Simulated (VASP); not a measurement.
Here is a VASP 6.6.1 calculation.

The input INCAR:

```
PREC = Accurate
ENCUT = 500
EDIFF = 1E-6
ISMEAR = 0
SIGMA = 0.05
LREAL = False
LASPH = True
NELM = 120
ALGO = Normal
ISIF = 2
LWAVE = False
LCHARG = False
GGA = PE
NBANDS = 15
GGA_COMPAT = False
```

File KPOINTS:

```
Automatic mesh
0
Gamma
  4 4 4
```

POSCAR

```
FrCl
1.0
    4.4149486247      0.0000000000      0.0000000000
    0.0000000000      4.4149486247      0.0000000000
    0.0000000000      0.0000000000      4.4149486247
Fr Cl
1 1
Direct
    0.0000000000      0.0000000000      0.0000000000
    0.5000000000      0.5000000000      0.5000000000
```

Potentials or basis: VASP PAW PBE potentials, release 64 (Fr_sv, Cl).

Command:

```console
$ cat potpaw_PBE.64/Fr_sv/POTCAR potpaw_PBE.64/Cl/POTCAR > POTCAR
$ mpirun -np 1 vasp_std > vasp.out
```

(1) What does it give for the pressure?

(2) What does it give for the band gap on the k mesh?

## Answers

(1) -1.0 GPa.

(2) 4.07 eV.

Caveat: spin-orbit coupling is left out, which moves the levels of the heavy elements.

Timing: the PBE single point behind this (2 atoms in its input) took 17 s of wall time on one MPI rank of Intel Xeon 8259CL. The host was shared with other jobs, which can slow a run.
